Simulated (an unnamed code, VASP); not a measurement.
**SiC in VASP and in the unnamed code**

```
Si C
1.0
     3.12063    0.00000    0.00000
    -1.56031    2.70254    0.00000
     0.00000    0.00000   15.31236
Si C
6 6
Direct
  0.00000 0.00000 0.12504
  0.00000 0.00000 0.62504
  0.33333 0.66667 0.29191
  0.66667 0.33333 0.79172
  0.33333 0.66667 0.95839
  0.66667 0.33333 0.45823
  0.00000 0.00000 0.99579
  0.00000 0.00000 0.50359
  0.33333 0.66667 0.17047
  0.66667 0.33333 0.66319
  0.33333 0.66667 0.83707
  0.66667 0.33333 0.32956
```

Change from the starting cell: mode 32 frozen in at -0.059 Å, equal normal strain along x, y and z +0.0083.

Alike in both runs: task single point; functional PBE; k mesh 12 × 12 × 2; occupations gaussian, width 0.05 eV; no spin polarisation.

|  | VASP | unnamed code |
| --- | --- | --- |
| version | VASP 6.6.1 | unnamed code |
| potentials or method | VASP PAW PBE potentials, release 64 (Si, C) | scalar-relativistic, plane waves, PAW |
| plane-wave cutoff (eV) | 520 | 520 |
| valence electrons in the cell | 48 | 48 |

VASP gave:

| Property | Result |
| --- | --- |
| gap on the k mesh at the Fermi level (eV) | 1.98 |
| least direct gap on the mesh (eV) | 3.08 |
| pressure (GPa) | -4.5 |
| traceless stress, the component that is largest in VASP (GPa) | 0.57 |
| rms of the force components (eV/Å) | 0.656 |

Task: Estimate the unnamed code's values.

Result: gap on the k mesh at the Fermi level (eV): 1.99; least direct gap on the mesh (eV): 3.08; pressure (GPa): -4.5; traceless stress, the component that is largest in VASP (GPa): 0.57; rms of the force components (eV/Å): 0.657.

Atom by atom the forces differ by 0.002 eV/Å (rms over components).

How long it took:

|  | VASP | unnamed code |
| --- | --- | --- |
| wall time | not given | 11 s |
| run on | 1 core | 4 threads |
| processor | Intel Xeon 6975P-C (Granite Rapids) | Arm Neoverse N1 |
| launch command | `mpirun -np 1 vasp_std > vasp.out` | `dft run input.yaml --threads 4 --pin off --max-ram 8192MiB --backend cpu --events-out ev --progress --plain --runs-dir out` |

Each time is that of a single run on a shared host, so it is rough. A run may also have computed things that aren't shown. The unnamed code was a development build.
